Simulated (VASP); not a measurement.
HfRh3:

```
CELL_PARAMETERS angstrom
3.91100 0.00000 0.00000
0.00000 3.91100 0.00000
0.00000 0.00000 3.91100
ATOMIC_POSITIONS crystal
Hf 0.00000 0.00000 0.00000
Rh 0.01278 0.48722 0.51278
Rh 0.50000 0.00000 0.50000
Rh 0.50000 0.50000 0.00000
```

```yaml
Program: VASP 6.6.1
Task: relaxation of the atoms
Functional: LDA
Potentials_or_basis: VASP PAW LDA potentials, release 64 (Hf_pv, Rh_pv)
Cutoff: 520 eV
k_mesh: 4 × 4 × 4
Occupations: methfessel-paxton, width 0.1 eV
Spin: no spin polarisation
```

At the start: pressure -8.6 GPa; volume 14.96 Å³/atom.

Problem. How do energy, volume and symmetry change on relaxing?

Solution. Over 4 steps the energy falls by 7.8 meV/atom at a fixed cell; space group Cm (No. 8, to 0.1 Å) before, Pm-3m (No. 221, to 0.1 Å).

Step by step:
| step | energy change (eV) | largest force on free atoms (eV/Å) | pressure (GPa) |
| --- | --- | --- | --- |
| 1 | 0.0000 | 0.7678 | -8.63 |
| 2 | -0.0252 | 0.3423 | -8.89 |
| 3 | -0.0298 | 0.1190 | -8.95 |
| 4 | -0.0312 | 0.0741 | -8.96 |

Final structure:
```yaml
crystal:
  lattice:
    - [3.91100, 0.00000, 0.00000]
    - [0.00000, 3.91100, 0.00000]
    - [0.00000, 0.00000, 3.91100]
  atoms:
    - { symbol: Hf, position: [0.00098, 0.99666, 0.00317] }
    - { symbol: Rh, position: [0.00299, 0.49762, 0.50328] }
    - { symbol: Rh, position: [0.50000, 0.00000, 0.50000] }
    - { symbol: Rh, position: [0.50327, 0.49842, 0.00331] }
```

Caveat: the k points lie up to 0.40 Å⁻¹ apart, too coarse for converged energies and pressures of a metal.

Timing: the LDA relaxation behind this (4 atoms in its input) took 2.9 min (wall time) on one MPI rank of Intel Xeon Platinum 8259CL (Skylake/Cascade Lake). The command was `mpirun -np 1 vasp_std > vasp.out`. The host was shared with other jobs, which can slow a run.
